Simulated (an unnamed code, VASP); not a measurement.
## One calculation of SnO, two programs

```xyz
8
Lattice="3.8202 0.0000 0.0000 0.0000 3.8202 0.0000 0.0000 0.0000 22.2261" Properties=species:S:1:pos:R:3 pbc="T T T"
Sn    1.9101    0.0000    4.5000
Sn    0.0000    1.9101    6.8630
Sn    0.0000    2.8651   11.2630
Sn   -1.9101    4.7752   13.6261
O     0.0000    0.0000    5.6815
O     1.9101    1.9101    5.6815
O    -1.9101    2.8651   12.4446
O     0.0000    4.7752   12.4446
```

Alike in both runs: task single point; functional PBE; dispersion D3(BJ); k mesh 7 × 7 × 1; occupations gaussian, width 0.05 eV; no spin polarisation.

|  | VASP | unnamed code |
| --- | --- | --- |
| version | VASP 6.6.1 | unnamed code |
| potentials or method | VASP PAW PBE potentials, release 64 (Sn_d, O) | scalar-relativistic, plane waves, PAW |
| plane-wave cutoff (eV) | 520 | 420 |
| valence electrons in the cell | 80 | 80 |

|  | VASP | unnamed code | unnamed code less VASP |
| --- | --- | --- | --- |
| gap on the k mesh at the Fermi level (eV) | 2.57 | 2.59 | +0.017 |
| least direct gap on the mesh (eV) | 2.60 | 2.64 | +0.042 |
| rms of the force components (eV/Å) | 0.041 | 0.009 | -0.0324 |

Run times:

- unnamed code: 55 s of wall time on 1 thread of an Arm Neoverse N1, started by `dft run input.yaml --threads 1 --pin off --max-ram 3072MiB --backend cpu --events-out ev --progress --plain --runs-dir out`.

Each time is that of a single run on a shared host, so it is rough. A time includes anything else that the run computed. The unnamed code was a development build.
